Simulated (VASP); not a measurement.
# Ti3Se: single point with PBEsol

Ti3Se:

```xyz
4
Lattice="3.1974 0.0000 0.0000 -1.5987 2.7691 0.0000 0.0000 0.0000 7.9427" Properties=species:S:1:pos:R:3 pbc="T T T"
Se    0.0000    0.0000    0.0000
Ti    1.5987    0.9230    3.9714
Ti    0.0000    1.8460    6.1390
Ti    0.0000    1.8460    1.8038
```

```
Program                 : VASP 6.6.1
Task                    : single point
Functional              : PBEsol
Potentials or basis     : VASP PAW PBE potentials, release 64 (Se, Ti_sv)
Cutoff                  : 520 eV
k mesh                  : 10 × 10 × 4
Occupations             : fermi-dirac, width 0.05 eV
Spin                    : no spin polarisation
Dipole correction       : no
k mesh for the DOS      : 15 × 15 × 6
Occupations for the DOS : tetrahedron
Further INCAR settings  : ALGO = Normal; EDIFF = 1e-06; NBANDS = 29
```

```yaml
Valence_electrons_inside_the_program's_atomic_spheres: Se 3.98; Ti 10.15, 10.22 (each value once)
```

Levels at points of the mesh, in eV from the Fermi level:
```csv
k point,band 18,band 19,band 20,band 21,band 22,band 23,band 24,band 25
"(0.00, 0.00, 0.00)",-1.33,-0.16,0.15,0.15,0.29,0.29,0.92,1.05
"(0.00, 0.00, 0.50)",-1.41,-0.63,0.38,0.38,0.56,0.60,0.60,1.00
```

Wall time 100 s on 1 thread of Intel(R) Xeon(R) Platinum 8488C (Sapphire Rapids), with other jobs on the host, peak memory 0.31 GiB.
